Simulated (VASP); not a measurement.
# Sn3S7 in VASP: notebook

The runs below take Sn3S7 through single point, with PBEsol.

All numbers are computed with VASP 6.6.1; they aren't measurements. Logs are shortened: lines on timing, memory, paths and dates and some standing lists are left out, and cuts for length are marked.

### 1 The cell of the first run

The cell holds a slab with vacuum, 20 atoms: a = 6.324 Å, b = 7.074 Å, c = 26.386 Å, α = 90.00°, β = 90.00°, γ = 116.55°.

### 2 Single point, PBEsol

Input file INCAR:

```
ALGO     = Normal         # electronic algorithm
DIPOL    = 0.5 0.5 0.500
EDIFF    = 1E-6           # SCF threshold, eV
ENCUT    = 400            # plane-wave cutoff, eV
GGA      = PS             # functional
GGA_COMPAT= False        
IDIPOL   = 3            
ISIF     = 2              # what is computed and relaxed
ISMEAR   = 0              # smearing method
LASPH    = True           # aspherical terms in the spheres
LCHARG   = False          # write CHGCAR
LDIPOL   = True         
LREAL    = False          # projectors in reciprocal space
LWAVE    = False          # write WAVECAR
NBANDS   = 100            # bands
NELM     = 120            # most SCF steps
NELMDL   = -8           
PREC     = Accurate       # precision mode
SIGMA    = 0.05           # smearing width, eV
```

Input file KPOINTS:

```
k-points
0
Gamma
  5 4 1
```

Input file POSCAR:

```
Sn3S7
1.0
    6.3242618826      0.0000000000      0.0000000000
   -3.1621309413      6.3279951167      0.0000000000
    0.0000000000      0.0000000000     26.3858005475
S Sn
14 6
Direct
    0.4448316815      0.2229966962      0.2842437919
    0.0135508003      0.6937682673      0.3182634678
    0.9032141632      0.1397616598      0.3504925819
    0.4719332821      0.6105332308      0.3845122579
    0.3615966450      0.0565266233      0.4167413720
    0.9303157639      0.5272981944      0.4507610479
    0.8199791268      0.9732915869      0.4829901620
    0.3886982456      0.4440631579      0.5170098380
    0.2783616085      0.8900565504      0.5492389521
    0.8470807274      0.3608281215      0.5832586280
    0.7367440903      0.8068215139      0.6154877421
    0.3054632092      0.2775930850      0.6495074181
    0.1951265721      0.7235864775      0.6817365322
    0.7638456909      0.1943580485      0.7157562081
    0.4583824818      0.9167649635      0.3343780249
    0.9167649635      0.8335299271      0.4006268149
    0.3751474453      0.7502948906      0.4668756050
    0.8335299271      0.6670598542      0.5331243950
    0.2919124088      0.5838248177      0.5993731851
    0.7502948906      0.5005897812      0.6656219751
```

Potentials or basis: VASP PAW PBE potentials, release 64 (S, Sn_d).

Command:

```bash
> cat potpaw_PBE.64/S/POTCAR potpaw_PBE.64/Sn_d/POTCAR > POTCAR
> mpirun -np 1 vasp_std > vasp.out
```

OUTCAR:

```text
EDIFF = 1E-6
   ENCUT = 400
   GGA = PS
   ISIF = 2
   ISMEAR = 0
   LASPH = True
   LREAL = False
   NELM = 120
   NELMDL = -8
   PREC = Accurate

 ion  position               nearest neighbor table
   1  0.445  0.223  0.284-  15 2.57
   2  0.014  0.694  0.318-  16 2.57  15 2.57
   3  0.903  0.140  0.350-  15 2.57  16 2.57
   4  0.472  0.611  0.385-  16 2.57  15 2.57  17 2.57
   5  0.362  0.057  0.417-  17 2.57  15 2.57  16 2.57
   6  0.930  0.527  0.451-  17 2.57  18 2.57  16 2.57
   7  0.820  0.973  0.483-  16 2.57  17 2.57  18 2.57
   8  0.389  0.444  0.517-  18 2.57  17 2.57  19 2.57
   9  0.278  0.890  0.549-  18 2.57  19 2.57  17 2.57
  10  0.847  0.361  0.583-  20 2.57  19 2.57  18 2.57
  11  0.737  0.807  0.615-  18 2.57  19 2.57  20 2.57
  12  0.305  0.278  0.650-  20 2.57  19 2.57
  13  0.195  0.724  0.682-  19 2.57  20 2.57
  14  0.764  0.194  0.716-  20 2.57
  15  0.458  0.917  0.334-   3 2.57   1 2.57   4 2.57   5 2.57   2 2.57  16 3.65  16 3.65  17 3.65

  16  0.917  0.834  0.401-   4 2.57   7 2.57   3 2.57   2 2.57   6 2.57   5 2.57  15 3.65  15 3.65
                            18 3.65  17 3.65  17 3.65
  17  0.375  0.750  0.467-   6 2.57   7 2.57   5 2.57   8 2.57   9 2.57   4 2.57  18 3.65  18 3.65
                            15 3.65  19 3.65  16 3.65  16 3.65
  18  0.834  0.667  0.533-  11 2.57   9 2.57   8 2.57  10 2.57   7 2.57   6 2.57  17 3.65  17 3.65
                            16 3.65  19 3.65  20 3.65  19 3.65
  19  0.292  0.584  0.599-  10 2.57  13 2.57  11 2.57   9 2.57   8 2.57  12 2.57  20 3.65  20 3.65
                            17 3.65  18 3.65  18 3.65
  20  0.750  0.501  0.666-  12 2.57  10 2.57  14 2.57  11 2.57  13 2.57  19 3.65  19 3.65  18 3.65

  LATTYP: Found a base centered orthorhombic cell.
 ALAT       =     6.3242618826
 B/A-ratio  =     2.0011806071
 C/A-ratio  =     4.1721549546

  Lattice vectors:

 A1 = (   3.1621309413,  -6.3279951167,   0.0000000000)
 A2 = (   3.1621309413,   6.3279951167,   0.0000000000)
 A3 = (   0.0000000000,   0.0000000000,  26.3858005475)

Analysis of symmetry for initial positions (statically):
=====================================================================
 Subroutine PRICEL returns:
 Original cell was already a primitive cell.

 Routine SETGRP: Setting up the symmetry group for a
 base centered orthorhombic supercell.

 Subroutine GETGRP returns: Found  2 space group operations
 (whereof  1 operations were pure point group operations)
 out of a pool of  8 trial point group operations.

The static configuration has the point symmetry C_1 .
 The point group associated with its full space group is S_2 .

Analysis of symmetry for dynamics (positions and initial velocities):
=====================================================================
 Subroutine PRICEL returns:
 Original cell was already a primitive cell.

 Routine SETGRP: Setting up the symmetry group for a
 base centered orthorhombic supercell.

 Subroutine GETGRP returns: Found  2 space group operations
 (whereof  1 operations were pure point group operations)
 out of a pool of  8 trial point group operations.

The dynamic configuration has the point symmetry C_1 .
 The point group associated with its full space group is S_2 .

 Subroutine INISYM returns: Found  2 space group operations
 (whereof  1 operations are pure point group operations),
 and found     1 'primitive' translations

----------------------------------------------------------------------------------------

                                     Primitive cell

  volume of cell :    1055.9571

  direct lattice vectors                    reciprocal lattice vectors
     6.324261883  0.000000000  0.000000000     0.158121219  0.079013967  0.000000000
    -3.162130941  6.327995117  0.000000000     0.000000000  0.158027935  0.000000000
     0.000000000  0.000000000 26.385800548     0.000000000  0.000000000  0.037899172

  length of vectors
     6.324261883  7.074079042 26.385800548     0.176764043  0.158027935  0.037899172

  position of ions in fractional coordinates (direct lattice)
     0.444831681  0.222996696  0.284243792
     0.013550800  0.693768267  0.318263468
     0.903214163  0.139761660  0.350492582
     0.471933282  0.610533231  0.384512258
     0.361596645  0.056526623  0.416741372
     0.930315764  0.527298194  0.450761048
[... 72 lines left out ...]
|        whereas your k-lattice is simple monoclinic.                         |
|                                                                             |
|     Results are often still useful ...                                      |
|                                                                             |
 -----------------------------------------------------------------------------

 WARNING: IBZKPT: internal override: KBLOWUP is changed to .FALSE.
      ... skipping the blow-up phase ...

 Subroutine IBZKPT returns following result:
 ===========================================

 Found     11 irreducible k-points:

 Following reciprocal coordinates:
            Coordinates               Weight
  0.000000  0.000000  0.000000      1.000000
  0.200000 -0.000000  0.000000      2.000000
  0.400000  0.000000  0.000000      2.000000
  0.000000  0.250000  0.000000      2.000000
  0.200000  0.250000  0.000000      2.000000
  0.400000  0.250000  0.000000      2.000000
 -0.400000  0.250000  0.000000      2.000000
 -0.200000  0.250000  0.000000      2.000000
  0.000000  0.500000  0.000000      1.000000
  0.200000  0.500000  0.000000      2.000000
  0.400000  0.500000  0.000000      2.000000
   k-points           NKPTS =     11   k-points in BZ     NKDIM =     11   number of bands    NBANDS=    100
   number of dos      NEDOS =    301   number of ions     NIONS =     20
   total plane-waves  NPLWV = 362880
   dimension x,y,z NGX =    42 NGY =   48 NGZ =  180
   dimension x,y,z NGXF=    84 NGYF=   96 NGZF=  360
   ions per type =              14   6
   NGX,Y,Z   is equivalent  to a cutoff of  11.04, 11.28, 11.34 a.u.
   NGXF,Y,Z  is equivalent  to a cutoff of  22.08, 22.56, 22.68 a.u.
 SYSTEM =  unknown system
   PREC   = accura    normal or accurate (medium, high low for compatibility)
   ISTART =      0    job   : 0-new  1-cont  2-samecut
   ICHARG =      2    charge: 1-file 2-atom 10-const
   ISPIN  =      1    spin polarized calculation?
   LNONCOLLINEAR =      F non collinear calculations
   LSORBIT =      F    spin-orbit coupling
   LASPH  =      T    aspherical Exc in radial PAW
   ENCUT  =  400.0 eV  29.40 Ry    5.42 a.u.  10.31 11.54 43.03*2*pi/ulx,y,z
   NELM   =    120;   NELMIN=  2; NELMDL= -8     # of ELM steps
   EDIFF  = 0.1E-05   stopping-criterion for ELM
   LREAL  =      F    real-space projection
   EDIFFG = 0.1E-04   stopping-criterion for IOM
   NSW    =      0    number of steps for IOM
[... 5 lines left out ...]
   TEBEG  =    0.0;   TEEND  =   0.0 temperature during run
   PSTRESS=    0.0 pullay stress
   NELECT =     168.0000    total number of electrons
   NUPDOWN=      -1.0000    fix difference up-down
   EMIN   =  10.00;   EMAX   =-10.00  energy-range for DOS
   EFERMI =   0.00;   METHOD = LEGACY
   ISMEAR =     0;   SIGMA  =   0.05  broadening in eV -4-tet -1-fermi 0-gaus
   EFERMI_NEDOS =   21; number of points for ismear=-14 and -15
   IALGO  =     38    algorithm
   IMIX   =      4    mixing-type and parameters
     AMIX     =   0.40;   BMIX     =  1.00
     AMIX_MAG =   1.60;   BMIX_MAG =  1.00
  volume/ion in A,a.u.               =      52.80       356.30
  Fermi-wavevector in a.u.,A,eV,Ry     =   0.887079  1.676337 10.706559  0.786910
  Thomas-Fermi vector in A             =   2.008330
   LORBIT       =      0    0 simple, 1 ext, 2 COOP (PROOUT), +10 PAW based schemes
   GGA     = PS    functional components
   LHFCALC =     F    Hartree Fock is set to
   AEXX    =    0.0000 exact exchange contribution
   IVDW    =     0    specifies the selected vdW correction
   LEPSILON=     F    determine dielectric tensor
   LRPA    =     F    only Hartree local field effects (RPA)
 non-spin polarized calculation
 Gauss-broadening in eV      SIGMA  =   0.05
  energy-cutoff  :      400.00
  volume of cell :     1055.96
 maximum number of plane-waves:     19245
 NGX is ok and might be reduce to    42
   NGX = 21   NGY = 23   NGZ = 87

 dipolmoment           0.000000      0.000000     -0.000000 electrons x Angstroem

 number of electron     167.9999987 magnetization

 dipolmoment           0.000000      0.000000      0.000005 electrons x Angstroem

 Free energy of the ion-electron system (eV)
  ---------------------------------------------------
  ext. energy  EPLUGINS =         0.00000000
  ---------------------------------------------------
  free energy    TOTEN  =       -86.51914099 eV

  energy without entropy =      -86.47486261  energy(sigma->0) =      -86.49700180

 E-fermi :  -1.7365     XC(G=0):  -4.8265

 val. band max:       -1.7381611584   @ k =   0.4000   0.0000   0.0000
 cond. band min:      -1.7311731293   @ k =  -0.4000   0.2500   0.0000
 fundamental gap:      0.0069880290
 Fermi energy:        -1.7364662427

 k-point     1 :       0.0000    0.0000    0.0000
  band No.  band energies     occupation
      1     -22.8279      2.00000
      2     -22.8193      2.00000
      3     -22.8130      2.00000
      4     -22.7937      2.00000
      5     -22.7823      2.00000
      6     -22.7721      2.00000
[... 1078 lines left out ...]
     95       2.9307      0.00000
     96       3.0807      0.00000
 [bands above 96 left out]

------------------------ aborting loop because EDIFF is reached ----------------------------------------

 vacuum level on the upper side and lower side of the slab       (xc-potential included)        -0.170        -0.170

  FORCE on cell =-STRESS in cart. coord.  units (eV):
  Direction    XX          YY          ZZ          XY          YZ          ZX
  --------------------------------------------------------------------------------------
  -------------------------------------------------------------------------------------
  Total       -7.6573711    -10.4552541     -3.7315397     -1.0318489      2.7522432     -0.2821373
  in kB      -11.6183383    -15.8634966     -5.6617722     -1.5655986      4.1759101     -0.4280799
  external PRESSURE =     -11.0478690 kB  Pullay stress =       0.0000000 kB

 VOLUME and BASIS-vectors are now :
 -----------------------------------------------------------------------------
  energy-cutoff  :      400.00
  volume of cell :     1055.96
      direct lattice vectors                 reciprocal lattice vectors
     6.324261883  0.000000000  0.000000000     0.158121219  0.079013967  0.000000000
    -3.162130941  6.327995117  0.000000000     0.000000000  0.158027935  0.000000000
     0.000000000  0.000000000 26.385800548     0.000000000  0.000000000  0.037899172

 POSITION                                       TOTAL-FORCE (eV/Angst)
 -----------------------------------------------------------------------------------
      2.10809      1.41112      7.50000         0.309723     -1.002884      0.667281
     -2.10809      4.39016      8.39764         0.171964      0.242010     -0.126155
      5.27022      0.88441      9.24803        -0.031099     -0.637154     -0.175519
      1.05404      3.86345     10.14566         0.105260     -0.180833     -0.293377
      2.10809      0.35770     10.99605         0.187319     -0.068011     -0.009194
      4.21617      3.33674     11.89369        -0.041874     -0.066627      0.021254
[... 12 lines left out ...]
     -0.00000      3.69444     15.81494        -0.109946     -0.240361      0.564639
      3.16213      3.16773     17.56297         0.725315     -1.317109     -0.347582
 -----------------------------------------------------------------------------------
    total drift:                               -0.000004     -0.000140      0.000355

  FREE ENERGIE OF THE ION-ELECTRON SYSTEM (eV)
  ---------------------------------------------------
  free  energy   TOTEN  =       -86.5191409896 eV

  energy  without entropy=      -86.4748626135  energy(sigma->0) =      -86.49700180

 vacuum level on the upper side and lower side of the slab         4.561         4.561
```

It took 53 min on 1 thread of Oxide Virtual Turin-like, shared host; peak memory 1 GiB.

Results:

| Property | Result |
| --- | --- |
| Free energy | -86.5191 eV |
| Largest force | 1.543 eV/Å |
| Band gap on the k mesh | zero (bands 84 and 85 overlap by 0.05 eV) |

Forces on the atoms (eV/Å):
```
S    0.310 -1.003  0.667
S    0.172  0.242 -0.126
S   -0.031 -0.637 -0.176
S    0.105 -0.181 -0.293
S    0.187 -0.068 -0.009
S   -0.042 -0.067  0.021
S    0.015 -0.024  0.165
S   -0.015  0.024 -0.165
S    0.042  0.067 -0.021
S   -0.187  0.068  0.009
S   -0.105  0.181  0.293
S    0.031  0.637  0.176
S   -0.172 -0.242  0.126
S   -0.310  1.003 -0.667
Sn  -0.725  1.317  0.348
Sn   0.110  0.240 -0.565
Sn  -0.146  0.111  0.071
Sn   0.146 -0.111 -0.071
Sn  -0.110 -0.240  0.565
Sn   0.725 -1.317 -0.348
```

Caveat: the PAW data sets were made with another functional, which shifts forces and pressure a little; spin-orbit coupling is left out, which moves the levels of the heavy elements.

### 3 Single point, PBEsol

Input file INCAR:

```
PREC     = Accurate       # precision mode
ENCUT    = 400            # plane-wave cutoff, eV
EDIFF    = 1E-6           # SCF threshold, eV
ISMEAR   = 0              # smearing method
SIGMA    = 0.05           # smearing width, eV
LREAL    = F              # projectors in reciprocal space
LASPH    = T              # aspherical terms in the spheres
NELM     = 120            # most SCF steps
ALGO     = Normal         # electronic algorithm
ISIF     = 2              # what is computed and relaxed
LWAVE    = F              # write WAVECAR
LCHARG   = F              # write CHGCAR
LDIPOL   = T            
IDIPOL   = 3            
DIPOL    = 0.5 0.5 0.500
GGA      = PS             # functional
NBANDS   = 100            # bands
GGA_COMPAT= F            
NELMDL   = -8
```

Input file KPOINTS:

```
Automatic mesh
0
Gamma
  5 4 1
```

Input file POSCAR:

```
Sn3S7
1.0
    6.3242618826      0.0000000000      0.0000000000
   -3.1621309413      6.3279951167      0.0000000000
    0.0000000000      0.0000000000     26.3858005475
S Sn
14 6
Direct
    0.2359721929     -0.1046334089      0.2803435954
   -0.0160265613      0.6555479541      0.3210625907
    0.9447853103      0.1559047537      0.3475128820
    0.4684642149      0.6234115530      0.3827999910
    0.3670137464      0.0683718566      0.4194816828
    0.9301370238      0.5312966175      0.4502716986
    0.8206426211      0.9736797541      0.4820159926
    0.3880528504      0.4437134677      0.5179838282
    0.2785601387      0.8860874567      0.5497289833
    0.8416817227      0.3490030382      0.5805157024
    0.7402202594      0.7939672410      0.6172032461
    0.2638884536      0.2614396474      0.6524746705
    0.2247008953      0.7617445419      0.6789528327
    0.9726549139      0.5218927110      0.7196553464
    0.5289120565      0.9641768508      0.3454281468
    0.9269169666      0.8439002444      0.3977166576
    0.3724779138      0.7467740322      0.4685402667
    0.8362061041      0.6706044442      0.5314605599
    0.2817611456      0.5734840557      0.6022834242
    0.6797517552      0.4531806364      0.6545679020
```

Potentials or basis: VASP PAW PBE potentials, release 64 (S, Sn_d).

Command:

```bash
> cat potpaw_PBE.64/S/POTCAR potpaw_PBE.64/Sn_d/POTCAR > POTCAR
> mpirun -np 1 vasp_std > vasp.out
```

Wall time 67 min (1 thread of Oxide Virtual Turin-like, shared host); peak memory 0.99 GiB.

The run converged. Its results:

```yaml
Free_energy: -92.4603 eV
Largest_force: 0.101 eV/Å
Band_gap_on_the_k_mesh: 1.27 eV (least direct gap 1.44 eV)
```

Forces in eV/Å, atoms in the order of the input:
```
S   -0.027 -0.069  0.069
S    0.036  0.077 -0.054
S   -0.022 -0.015  0.000
S   -0.005  0.002 -0.004
S    0.005  0.004 -0.006
S   -0.002 -0.003  0.003
S    0.001 -0.001  0.002
S   -0.001  0.001 -0.002
S    0.002  0.003 -0.003
S   -0.005 -0.003  0.005
S    0.006 -0.002  0.003
S    0.022  0.015  0.000
S   -0.037 -0.076  0.054
S    0.026  0.070 -0.069
Sn   0.004 -0.002  0.003
Sn   0.008 -0.005 -0.009
Sn  -0.001 -0.003 -0.003
Sn   0.000  0.003  0.003
Sn  -0.006  0.005  0.010
Sn  -0.004  0.001 -0.002
```

Levels at points of the mesh, in eV from the valence-band top:
```csv
k point,band 82,band 83,band 84,band 85,band 86,band 87
"(0.00, 0.00, 0.00)",-0.56,-0.06,0.00,1.44,1.48,1.93
"(0.00, 0.50, 0.00)",-0.60,-0.19,-0.18,1.43,1.81,2.03
```

Caveat: the PAW data sets were made with another functional, which shifts forces and pressure a little; spin-orbit coupling is left out, which moves the levels of the heavy elements.
